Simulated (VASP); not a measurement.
# B3C4 (P-43m) in VASP: single point with PBE

Aim: the single point of B3C4 with PBE.

Everything below comes from runs of VASP 6.6.1. Logs are shortened: lines on timing, memory, paths and dates and some standing lists are left out, and cuts for length are marked.

### 1 The cell of the first run

Symmetry: P-43m, No. 215, cubic system. Conventional cell: a = 3.881 Å, b = 3.881 Å, c = 3.881 Å, α = 90.00°, β = 90.00°, γ = 90.00°. Within 2.1 Å of B (site symmetry -42m) lie 4 C at 1.59 Å. C (site symmetry 3m) has 3 B at 1.59 Å and 3 C at 2.10 Å within 2.1 Å.

### 2 Single point, PBE

File INCAR:

```
SYSTEM = B3C4
ALGO     = Normal         ! electronic algorithm
EDIFF    = 1E-6           ! SCF threshold, eV
ENCUT    = 600            ! plane-wave cutoff, eV
GGA      = PE             ! functional
GGA_COMPAT= .False.      
ISIF     = 2              ! what is computed and relaxed
ISMEAR   = 0              ! smearing method
LASPH    = .True.         ! aspherical terms in the spheres
LCHARG   = .False.        ! write CHGCAR
LREAL    = .False.        ! projectors in reciprocal space
LWAVE    = .False.        ! write WAVECAR
NBANDS   = 22             ! bands
NELM     = 120            ! most SCF steps
PREC     = Accurate       ! precision mode
SIGMA    = 0.2            ! smearing width, eV
```

File KPOINTS:

```
k-points
0
Gamma
  4 4 4
  0 0 0
```

File POSCAR:

```
B3C4
1.0
    3.8811911925      0.0000000000      0.0000000000
    0.0000000000      3.8811911925      0.0000000000
    0.0000000000      0.0000000000      3.8811911925
B C
3 4
Direct
    0.5000000000      0.5000000000      0.0000000000
    0.5000000000      0.0000000000      0.5000000000
    0.0000000000      0.5000000000      0.5000000000
    0.3088303538      0.6911696462      0.6911696462
    0.6911696462      0.6911696462      0.3088303538
    0.3088303538      0.3088303538      0.3088303538
    0.6911696462      0.3088303538      0.6911696462
```

Potentials or basis: VASP PAW PBE potentials, release 64 (B, C).

On the command line:

```sh
> cat potpaw_PBE.64/B/POTCAR potpaw_PBE.64/C/POTCAR > POTCAR
> mpirun -np 1 vasp_std > vasp.out
```

OUTCAR:

```text
SYSTEM = B3C4
   EDIFF = 1E-6
   ENCUT = 600
   GGA = PE
   ISIF = 2
   ISMEAR = 0
   LASPH = .True.
   LREAL = .False.
   NELM = 120
   PREC = Accurate

 ion  position               nearest neighbor table
   1  0.500  0.500  0.000-   4 1.59   5 1.59   6 1.59   7 1.59
   2  0.500  0.000  0.500-   4 1.59   5 1.59   6 1.59   7 1.59
   3  0.000  0.500  0.500-   4 1.59   5 1.59   6 1.59   7 1.59
   4  0.309  0.691  0.691-   1 1.59   2 1.59   3 1.59
   5  0.691  0.691  0.309-   1 1.59   2 1.59   3 1.59
   6  0.309  0.309  0.309-   1 1.59   2 1.59   3 1.59
   7  0.691  0.309  0.691-   1 1.59   2 1.59   3 1.59

  LATTYP: Found a simple cubic cell.
 ALAT       =     3.8811911925

  Lattice vectors:

 A1 = (   3.8811911925,   0.0000000000,   0.0000000000)
 A2 = (   0.0000000000,   3.8811911925,   0.0000000000)
 A3 = (   0.0000000000,   0.0000000000,   3.8811911925)

Analysis of symmetry for initial positions (statically):
=====================================================================
 Subroutine PRICEL returns:
 Original cell was already a primitive cell.

 Routine SETGRP: Setting up the symmetry group for a
 simple cubic supercell.

 Subroutine GETGRP returns: Found 24 space group operations
 (whereof 24 operations were pure point group operations)
 out of a pool of 48 trial point group operations.

The static configuration has the point symmetry T_d .

Analysis of symmetry for dynamics (positions and initial velocities):
=====================================================================
 Subroutine PRICEL returns:
 Original cell was already a primitive cell.

 Routine SETGRP: Setting up the symmetry group for a
 simple cubic supercell.

 Subroutine GETGRP returns: Found 24 space group operations
 (whereof 24 operations were pure point group operations)
 out of a pool of 48 trial point group operations.

The dynamic configuration has the point symmetry T_d .

 Subroutine INISYM returns: Found 24 space group operations
 (whereof 24 operations are pure point group operations),
 and found     1 'primitive' translations

----------------------------------------------------------------------------------------

                                     Primitive cell

[... 85 lines left out ...]
   EDIFF  = 0.1E-05   stopping-criterion for ELM
   LREAL  =      F    real-space projection
   EDIFFG = 0.1E-04   stopping-criterion for IOM
   NSW    =      0    number of steps for IOM
   IBRION =     -1    ionic relax: 0-MD 1-quasi-New 2-CG
   NFREE  =      0    steps in history (QN), initial steepest desc. (CG)
   ISIF   =      2    stress and relaxation
   ISYM   =      2    0-nonsym 1-usesym 2-fastsym
   POTIM  = 0.5000    time-step for ionic-motion
   TEBEG  =    0.0;   TEEND  =   0.0 temperature during run
   PSTRESS=    0.0 pullay stress
   NELECT =      25.0000    total number of electrons
   NUPDOWN=      -1.0000    fix difference up-down
   EMIN   =  10.00;   EMAX   =-10.00  energy-range for DOS
   EFERMI =   0.00;   METHOD = LEGACY
   ISMEAR =     0;   SIGMA  =   0.20  broadening in eV -4-tet -1-fermi 0-gaus
   EFERMI_NEDOS =   21; number of points for ismear=-14 and -15
   IALGO  =     38    algorithm
   IMIX   =      4    mixing-type and parameters
     AMIX     =   0.40;   BMIX     =  1.00
     AMIX_MAG =   1.60;   BMIX_MAG =  1.00
  volume/ion in A,a.u.               =       8.35        56.36
  Fermi-wavevector in a.u.,A,eV,Ry     =   1.233360  2.330712 20.696862  1.521176
  Thomas-Fermi vector in A             =   2.368093
   LORBIT       =      0    0 simple, 1 ext, 2 COOP (PROOUT), +10 PAW based schemes
   GGA     = PE    functional components
   LHFCALC =     F    Hartree Fock is set to
   AEXX    =    0.0000 exact exchange contribution
   IVDW    =     0    specifies the selected vdW correction
   LEPSILON=     F    determine dielectric tensor
   LRPA    =     F    only Hartree local field effects (RPA)
 non-spin polarized calculation
 Gauss-broadening in eV      SIGMA  =   0.20
  energy-cutoff  :      600.00
  volume of cell :       58.46
 maximum number of plane-waves:      1972
 NGX is ok and might be reduce to    32

 number of electron      25.0000001 magnetization

 Free energy of the ion-electron system (eV)
  ---------------------------------------------------
  ext. energy  EPLUGINS =         0.00000000
  ---------------------------------------------------
  free energy    TOTEN  =       -52.04062805 eV

  energy without entropy =      -51.97542850  energy(sigma->0) =      -52.00802827

 E-fermi :   3.6741     XC(G=0): -10.7644

 val. band max:        3.5723709894   @ k =   0.5000   0.2500   0.2500
 cond. band min:       3.7274536966   @ k =   0.5000   0.2500   0.2500
 fundamental gap:      0.1550827072
 Fermi energy:         3.6740787985

 k-point     1 :       0.0000    0.0000    0.0000
  band No.  band energies     occupation
      1     -12.9810      2.00000
      2      -6.1872      2.00000
      3      -6.1872      2.00000
      4      -6.1872      2.00000
      5      -3.7544      2.00000
      6      -3.7544      2.00000
[... 239 lines left out ...]
     21      14.2873      0.00000
     22      14.2873      0.00000

------------------------ aborting loop because EDIFF is reached ----------------------------------------

  FORCE on cell =-STRESS in cart. coord.  units (eV):
  Direction    XX          YY          ZZ          XY          YZ          ZX
  --------------------------------------------------------------------------------------
  -------------------------------------------------------------------------------------
  Total       -0.1232329     -0.1232329     -0.1232329      0.0000000      0.0000000      0.0000000
  in kB       -3.3770857     -3.3770857     -3.3770857      0.0000000      0.0000000      0.0000000
  external PRESSURE =      -3.3770857 kB  Pullay stress =       0.0000000 kB

 VOLUME and BASIS-vectors are now :
 -----------------------------------------------------------------------------
  energy-cutoff  :      600.00
  volume of cell :       58.46
      direct lattice vectors                 reciprocal lattice vectors
     3.881191193  0.000000000  0.000000000     0.257652857  0.000000000  0.000000000
     0.000000000  3.881191193  0.000000000     0.000000000  0.257652857  0.000000000
     0.000000000  0.000000000  3.881191193     0.000000000  0.000000000  0.257652857

 POSITION                                       TOTAL-FORCE (eV/Angst)
 -----------------------------------------------------------------------------------
      1.94060      1.94060      0.00000         0.000000     -0.000000      0.000000
      1.94060      0.00000      1.94060         0.000000     -0.000000      0.000000
      0.00000      1.94060      1.94060         0.000000     -0.000000      0.000000
      1.19863      2.68256      2.68256        -0.016576      0.016576      0.016576
      2.68256      2.68256      1.19863         0.016576      0.016576     -0.016576
      1.19863      1.19863      1.19863        -0.016576     -0.016576     -0.016576
      2.68256      1.19863      2.68256         0.016576     -0.016576      0.016576
 -----------------------------------------------------------------------------------
    total drift:                               -0.000000     -0.000000     -0.000000

  FREE ENERGIE OF THE ION-ELECTRON SYSTEM (eV)
  ---------------------------------------------------
  free  energy   TOTEN  =       -52.0406280468 eV

  energy  without entropy=      -51.9754284983  energy(sigma->0) =      -52.00802827
```

OSZICAR:

```text
N       E                     dE             d eps       ncg     rms          rms(c)
DAV:   1     0.674498395167E+02    0.67450E+02   -0.13167E+04   440   0.114E+03
DAV:   2    -0.496921342907E+02   -0.11714E+03   -0.11338E+03   556   0.225E+02
DAV:   3    -0.546586504373E+02   -0.49665E+01   -0.49209E+01   608   0.407E+01
DAV:   4    -0.547053947726E+02   -0.46744E-01   -0.46718E-01   552   0.444E+00
DAV:   5    -0.547060930213E+02   -0.69825E-03   -0.69821E-03   572   0.533E-01    0.100E+01
DAV:   6    -0.527191301126E+02    0.19870E+01   -0.13800E+00   530   0.582E+00    0.571E+00
DAV:   7    -0.520277011574E+02    0.69143E+00   -0.16486E+00   524   0.650E+00    0.109E+00
DAV:   8    -0.520393527601E+02   -0.11652E-01   -0.62275E-02   536   0.139E+00    0.189E-01
DAV:   9    -0.520403617679E+02   -0.10090E-02   -0.29435E-03   512   0.323E-01    0.759E-02
DAV:  10    -0.520405650718E+02   -0.20330E-03   -0.34627E-04   560   0.105E-01    0.240E-02
DAV:  11    -0.520406256620E+02   -0.60590E-04   -0.58364E-05   554   0.476E-02    0.808E-03
DAV:  12    -0.520406275799E+02   -0.19179E-05   -0.70949E-06   536   0.152E-02    0.169E-03
DAV:  13    -0.520406280468E+02   -0.46689E-06   -0.53728E-07   456   0.442E-03
   1 F= -.52040628E+02 E0= -.52008028E+02  d E =-.651995E-01
```

stdout:

```text
POSCAR found type information on POSCAR B C
 POSCAR found :  2 types and       7 ions
 scaLAPACK will be used
 LDA part: xc-table for (Slater+PW92), standard interpolation
 POSCAR, INCAR and KPOINTS ok, starting setup
 FFT: planning ... GRIDC
 FFT: planning ... GRID_SOFT
 FFT: planning ... GRID
 WAVECAR not read
 entering main loop
```

Wall time 15 s (1 thread of Intel Xeon (Emerald Rapids), shared host); peak memory 0.17 GiB.

Results:

```yaml
Free_energy: -52.0406 eV
Pressure: -0.3 GPa
Largest_force: 0.029 eV/Å
Band_gap_on_the_k_mesh: zero (an odd number of electrons rules out a gap without spin polarisation)
```

Forces in eV/Å, atoms in the order of the input:
```
B    0.000  0.000  0.000
B    0.000  0.000  0.000
B    0.000  0.000  0.000
C   -0.017  0.017  0.017
C    0.017  0.017 -0.017
C   -0.017 -0.017 -0.017
C    0.017 -0.017  0.017
```

Caveat: the k points lie up to 0.40 Å⁻¹ apart, too coarse for converged energies and pressures of a metal; an odd number of electrons without spin polarisation forces a metal; a magnetic or distorted state may lie lower.

The gap in the log of VASP goes by the Fermi energy; the results here count the filled bands.